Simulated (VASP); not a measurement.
Here is a VASP 6.6.1 calculation.

File INCAR:

```
SYSTEM = W12Cl
ALGO = Normal ; DIPOL = 0.5 0.5 0.328
EDIFF = 1E-7 ; ENCUT = 520
GGA = PE ; IDIPOL = 3
ISIF = 2 ; ISMEAR = 0
LASPH = .TRUE. ; LCHARG = .FALSE.
LDIPOL = .TRUE. ; LREAL = .FALSE.
LWAVE = .FALSE. ; NBANDS = 100
NELM = 80 ; PREC = Accurate
SIGMA = 0.1
```

The input KPOINTS:

```
k-points
0
G
  5 5 1
  0 0 0
```

Contents of POSCAR:

```
W12Cl
1.0
    5.5143287209      0.0000000000      0.0000000000
   -1.8381095736      5.1989589763      0.0000000000
    0.0000000000      0.0000000000     19.8562160851
W Cl
12 1
Direct
    0.2500000000      0.2500000000      0.2014482509
    0.2500000000      0.7500000000      0.2014482509
    0.7500000000      0.2500000000      0.2014482509
    0.7500000000      0.7500000000      0.2014482509
    0.0000000000      0.0000000000      0.3111437105
    0.0000000000      0.5000000000      0.3111437105
    0.5000000000      0.0000000000      0.3111437105
    0.5000000000      0.5000000000      0.3111437105
    0.2500000000      0.2500000000      0.4208362786
    0.2500000000      0.7500000000      0.4208362786
    0.7500000000      0.2500000000      0.4208362786
    0.7500000000      0.7500000000      0.4208362786
    0.2500000000      0.5000000000      0.5260581168
```

Potentials or basis: VASP PAW PBE potentials, release 64 (W_sv, Cl).

The run is started by

```bash
$ cat potpaw_PBE.64/W_sv/POTCAR potpaw_PBE.64/Cl/POTCAR > POTCAR
$ mpirun -np 1 vasp_std > vasp.out
```

**Question.** Estimate the band gap on the k mesh.

**Answer.** Zero (an odd number of electrons rules out a gap without spin polarisation).

**Question.** Predict the largest force.

**Answer.** 0.901 eV/Å.

Forces on the atoms (eV/Å):
```
W    0.033 -0.018 -0.014
W   -0.033  0.018 -0.014
W    0.097 -0.109 -0.056
W   -0.097  0.109 -0.056
W    0.108 -0.198 -0.056
W   -0.083 -0.034 -0.136
W   -0.108  0.198 -0.056
W    0.083  0.034 -0.136
W    0.427 -0.383  0.695
W   -0.427  0.383  0.695
W   -0.295  0.040 -0.443
W    0.295 -0.040 -0.443
Cl   0.000  0.000  0.020
```

Caveat: spin-orbit coupling is left out, which moves the levels of the heavy elements.

Cost: the PBE single point behind this (13 atoms in its input) took 68 min on one MPI rank of Intel Xeon 8259CL. The host was shared, so the time is rough.
